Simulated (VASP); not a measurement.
Set up this calculation in VASP 6.6.1, as the native input.

| Quantity | Value |
| --- | --- |
| Task | single point |
| Functional | PBE |
| Potentials or basis | VASP PAW PBE potentials, release 64 (Si, Ni) |
| Cutoff | 520 eV |
| k mesh | 1 × 1 × 1, shifted |
| Occupations | fermi-dirac, width 0.2137 eV |
| Spin | no spin polarisation |
| Dipole correction | no |
| Further INCAR settings | LREAL = Auto; ALGO = Normal; EDIFF = 1e-06; NBANDS = 86; ISYM = 0 |

The structure of SiNi lies in POSCAR:

```
SiNi
1.0
    6.4002940000      0.0757740000      0.0022980000
    0.0757740000      6.4122190000      0.0415250000
    0.0022980000      0.0415250000      6.5625770000
Si Ni
10 10
Direct
   -0.1731911289      0.6854109851     -0.0531717491
    0.6476063187     -0.2408727324      0.4969774893
    0.8452120711      1.0228696768      0.0910902896
    0.7005630943      0.4704200548      0.6952226105
    0.3171639012      0.6746842762      0.3243079499
    1.0691536066      0.4249893333      0.1755635634
   -0.0000460398      0.7465450831      0.6435863261
    0.3896685970      0.3506086228      0.4583980529
    0.4429973751      0.2368315109      0.1418134315
    0.4997074294      0.8469435061      0.8173372051
    0.1979373118     -0.1077558087      0.0096169081
    0.1415971230      1.0306574860      0.6256497345
    0.6893220775      0.5058336057      0.3311607921
    0.7399597590      0.1162810839      0.6901267597
   -0.0137700234      0.7861219656      0.2952969434
    0.9963944744      0.4089691090      0.5040027482
    0.3879295111      0.1616576282      0.8231646966
    0.5073731998      0.0527875256      0.4183775755
    0.3223652113      0.5366971034      0.9961645947
   -0.0162449593      0.3126938673      0.8526764285
```

One way to write it, as run:

INCAR

```
PREC = Accurate
ENCUT = 520
EDIFF = 1E-6
ISMEAR = -1
SIGMA = 0.2137
LREAL = Auto
LASPH = T
NELM = 60
ALGO = Normal
ISIF = 2
LWAVE = F
LCHARG = F
GGA = PE
ISYM = 0
NBANDS = 86
```

KPOINTS

```
Automatic mesh
0
Gamma
  1 1 1
  0.25 0.25 0.25
```

Potentials or basis: VASP PAW PBE potentials, release 64 (Si, Ni).

The run is started by

```console
$ cat potpaw_PBE.64/Si/POTCAR potpaw_PBE.64/Ni/POTCAR > POTCAR
$ mpirun -np 1 vasp_std > vasp.out
```

Results of the run:

```yaml
Pressure: 8.0 GPa
Largest_force: 4.402 eV/Å
Band_gap_on_the_k_mesh: 0.11 eV
```

Caveat: the k points lie up to 0.98 Å⁻¹ apart.

Run time: 2.5 min on 1 thread of AMD EPYC 7R43 64-Core Processor (Zen 3) (shared host), peak memory 0.28 GiB.
